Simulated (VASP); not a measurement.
Rb2TeP2, 5 atoms in the cell. It takes space group Pmmm (No. 47, orthorhombic). The conventional cell has a = 4.001 Å, b = 4.377 Å, c = 8.714 Å, α = 90.00°, β = 90.00°, γ = 90.00°. Rb (site symmetry mm2) has 4 P at 2.92 Å and 2 Te at 3.38 Å and 1 Rb at 3.55 Å within 3.8 Å. Te (site symmetry mmm) has 4 Rb at 3.38 Å and 4 Te at 4.00 to 4.38 Å and 4 P at 4.42 Å within 4.5 Å. Within 2.1 Å of P (site symmetry 2mm) lie 1 P at 1.54 Å. The cell was generated, and may not be a known phase.

```yaml
Program: VASP 6.6.1
Task: relaxation of cell and atoms
Functional: PBE
Potentials_or_basis: VASP PAW PBE potentials, release 64 (Rb_sv, Te, P)
Cutoff: 510 eV
k_mesh: 4 × 4 × 2
Occupations: gaussian, width 0.1 eV
Spin: no spin polarisation
Dipole_correction: no
Second_try: not_converged
Further_INCAR_settings: ALGO = All; EDIFF = 1e-07; IBRION = 2; EDIFFG = -0.04; NSW = 90; ISIF = 3
```

Potentials or basis: VASP PAW PBE potentials, release 64 (Rb_sv, Te, P).

Command:

```bash
$ cat potpaw_PBE.64/Rb_sv/POTCAR potpaw_PBE.64/Te/POTCAR potpaw_PBE.64/P/POTCAR > POTCAR
$ mpirun -np 4 vasp_std > vasp.out
```

Hardware: 4 MPI ranks on Intel(R) Xeon(R) Platinum 8488C (Sapphire Rapids), with other jobs on the host.

Q: Estimate the wall time of this run.

A: Run time: 42 min on 4 MPI ranks on Intel(R) Xeon(R) Platinum 8488C (Sapphire Rapids), on a shared host, peak memory 0.31 GiB a rank. Counts: scf iterations 1607, k points 18, ion steps 43.
